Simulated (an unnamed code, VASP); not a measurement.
# Zr2B3 in VASP and in the unnamed code

INCAR

```
SYSTEM = Zr2B3
  PREC = Accurate
  ENCUT = 600
  EDIFF = 1E-7
  ISMEAR = 0
  SIGMA = 0.1
  LREAL = .FALSE.
  LASPH = .TRUE.
  NELM = 60
  ALGO = Normal
  ISIF = 3
  LWAVE = .FALSE.
  LCHARG = .FALSE.
  GGA = PE
  IBRION = 2
  NSW = 100
  EDIFFG = -0.01
```

KPOINTS

```
regular mesh
0
G
  15 15 6
  0 0 0
```

File POSCAR:

```
Zr2B3
1.0
    3.2397898066      0.0000000000      0.0000000000
   -1.6198949033      2.8057402754      0.0000000000
    0.0000000000      0.0000000000      7.2565946504
Zr B
2 3
Direct
    0.3333333333      0.6666666667      0.2083223669
    0.6666666667      0.3333333333      0.7916776331
    0.0000000000      0.0000000000      0.0000000000
    0.3333333333      0.6666666667      0.5359717208
    0.6666666667      0.3333333333      0.4640282792
```

Input for the unnamed code:

```yaml
crystal:
  lattice:
    - [3.2397898066, 0.0, 0.0]
    - [-1.6198949033, 2.8057402754, 0.0]
    - [0.0, 0.0, 7.2565946504]
  atoms:
    - { symbol: Zr, position: [0.3333333333, 0.6666666667, 0.2083223669] }
    - { symbol: Zr, position: [0.6666666667, 0.3333333333, 0.7916776331] }
    - { symbol: B, position: [0.0, 0.0, 0.0] }
    - { symbol: B, position: [0.3333333333, 0.6666666667, 0.5359717208] }
    - { symbol: B, position: [0.6666666667, 0.3333333333, 0.4640282792] }
basis:
  ecutwfc: 420
kpoints:
  mp_grid: { grid: [15, 15, 6] }
hamiltonian:
  xc: pbe
scf:
  occupations: { method: gaussian, width: 0.1 }
output:
  forces: true
  stress: true
  eigenvalues: true
relax:
  adjacent_minimum: "off"
  f_tol: 0.01
  max_steps: 80
  cell: { stress_tol: 0.05 }
```

Alike in both runs: task relaxation of cell and atoms; functional PBE; k mesh 15 × 15 × 6; occupations gaussian, width 0.1 eV; no spin polarisation.

```csv
,VASP,unnamed code
version,VASP 6.6.1,unnamed code
potentials or method,"VASP PAW PBE potentials, release 64 (Zr_sv, B)","scalar-relativistic, plane waves, PAW"
plane-wave cutoff (eV),600,420
valence electrons in the cell,33,33
```

```csv
,VASP,unnamed code,unnamed code less VASP
"gap on the k mesh at the Fermi level, each at its own relaxed structure (eV)",none,none,-
relaxed volume (Å³/atom),13.21,13.20,-0.007
relaxed length of the cell vector where the two differ most in proportion (Å),3.244,3.243,-0.0007
```

A gap of «none» marks a metal or a gap that the smearing closes.

Time and hardware:

- unnamed code: 150 s of wall time on 1 thread (processor not recorded), started by `dft run input.yaml --threads 1 --pin off --max-ram 2560MiB --backend cpu --events-out ev --progress --plain --runs-dir out`.

Each run was timed once on a host shared with other jobs, which can slow it. The unnamed code's time covers its whole relaxation, of 6 steps. The unnamed code was a development build.
